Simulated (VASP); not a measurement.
A run of VASP 6.6.1 is set up as follows.

INCAR

```
SYSTEM = Si16C15
  ALGO = Normal
  EDIFF = 1E-6
  ENCUT = 520
  GGA = PE
  GGA_COMPAT = .False.
  ISIF = 2
  ISMEAR = -1
  LASPH = .True.
  LCHARG = .False.
  LREAL = Auto
  LWAVE = .False.
  NBANDS = 83
  NELM = 120
  PREC = Accurate
  SIGMA = 0.01
```

KPOINTS

```
k-points
0
Gamma
  1 1 1
  0 0 0
```

Contents of POSCAR:

```
Si16C15
1.0
    6.1879230300      0.0000000600      0.0000000000
   -3.0939615600      5.3588985100      0.0000000000
    0.0000000000      0.0000000000     10.1287833600
Si C
16 15
Direct
    0.3572071958      0.1945265387      0.9449398471
    0.1604197417      0.3263534450      0.4341191675
    0.0109911550     -0.0129201926      0.6739126268
   -0.0001967731     -0.0003030473      0.1835404050
    0.3268012284      0.6726708807      0.9455132625
    0.1681169745      0.8312682133      0.4326204682
    0.0049401033      0.4838046466      0.6793284796
   -0.0049670188      0.4983832023      0.1863693726
    0.8325785244      0.1669645261      0.9326538701
    0.6660360233      0.3332570969      0.4358320089
    0.5154363104     -0.0061645189      0.6791481025
    0.5011083702      0.0044535215      0.1863360024
    0.8049938747      0.6423118380      0.9450002690
    0.6730371431      0.8389306032      0.4340650643
    0.4882730240      0.5128880432      0.6796470766
    0.4929713531      0.5064428754      0.2002220729
    0.5969231625      0.4043103186      0.8121743459
    0.1540406179      0.3273497319      0.2487786450
    0.0036716201     -0.0043130132      0.4889532952
    0.0021592095     -0.0025607875     -0.0154027384
    0.3246016548      0.6743745891      0.7502029345
    0.1676289764      0.8318720688      0.2437741940
    0.0003167338      0.4980103644      0.4955844963
   -0.0055648204      0.4973430632     -0.0015825198
    0.8441021075      0.1552074457      0.7430201370
    0.6614558012      0.3380179634      0.2494847515
    0.5013610176     -0.0010496616      0.4954311709
    0.5021862709      0.0051277272     -0.0016454099
    0.6721234004      0.8453582301      0.2486985762
    0.4983866642      0.5009449171      0.4920237528
    0.4860769079      0.5133526910      0.0227738112
```

Potentials or basis: VASP PAW PBE potentials, release 64 (Si, C).

Command:

```sh
$ cat potpaw_PBE.64/Si/POTCAR potpaw_PBE.64/C/POTCAR > POTCAR
$ mpirun -np 1 vasp_gam > vasp.out
```

What does it give for the pressure?

4.1 GPa.

Estimate the largest force.

0.041 eV/Å.

Estimate the band gap on the k mesh.

1.49 eV.

Stress tensor (GPa, compression positive):
```
 5.79 -1.78 -0.41
-1.78  3.85  0.28
-0.41  0.28  2.56
```

Caveat: the k points lie up to 1.17 Å⁻¹ apart, too coarse for converged energies, forces and pressures.

Time and hardware: the PBE single point behind this (31 atoms in its input) took 40 s of wall time on one MPI rank of Intel Xeon 8481C. The host was shared, so the time is rough.
